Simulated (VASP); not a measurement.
**AlNi: single point with PBE**

The system is AlNi.

```
CELL_PARAMETERS angstrom
2.88100 -0.04322 -0.04322
-0.04322 2.88100 -0.04322
-0.04322 -0.04322 2.88100
ATOMIC_POSITIONS crystal
Al 0.00000 0.00000 0.00000
Ni 0.50000 0.50000 0.50000
```

This cell differs from its parent crystal: equal xy, yz and zx shear strains of -3 %.

```
Program                : VASP 6.6.1
Task                   : single point
Functional             : PBE
Potentials or basis    : VASP PAW PBE potentials, release 64 (Al, Ni)
Cutoff                 : 520 eV
k mesh                 : 13 × 13 × 13
Occupations            : fermi-dirac, width 0.05 eV
Spin                   : collinear spin, ferromagnetic start
Starting moments       : [0.0, 1.5] μB
Dipole correction      : no
Further INCAR settings : ALGO = Normal; EDIFF = 1e-06; NBANDS = 18
```

| Item | Value |
| --- | --- |
| Pressure | 2.5 GPa |
| Net moment | 0.00 μB per cell |
| Valence electrons inside the program's atomic spheres | Al 0.80; Ni 9.47 |

Stress tensor (GPa, compression positive):
```
2.52 4.07 4.07
4.07 2.52 4.07
4.07 4.07 2.52
```

Levels at points of the mesh, in eV from the Fermi level:
Spin up:
```csv
k point,band 3,band 4,band 5,band 6,band 7,band 8,band 9,band 10
"(0.00, 0.00, 0.00)",-3.23,-1.63,-1.51,-1.51,5.31,5.62,5.62,8.14
```
Spin down:
```csv
k point,band 3,band 4,band 5,band 6,band 7,band 8,band 9,band 10
"(0.00, 0.00, 0.00)",-3.23,-1.63,-1.51,-1.51,5.31,5.62,5.62,8.14
```

Wall time 56 s on 1 thread of Intel(R) Xeon(R) 6975P-C (Granite Rapids), with other jobs on the host, peak memory 0.26 GiB.

Caveat: the cell differs from its parent crystal (equal xy, yz and zx shear strains of -3 %); the moments typed at the start vanished in this run.
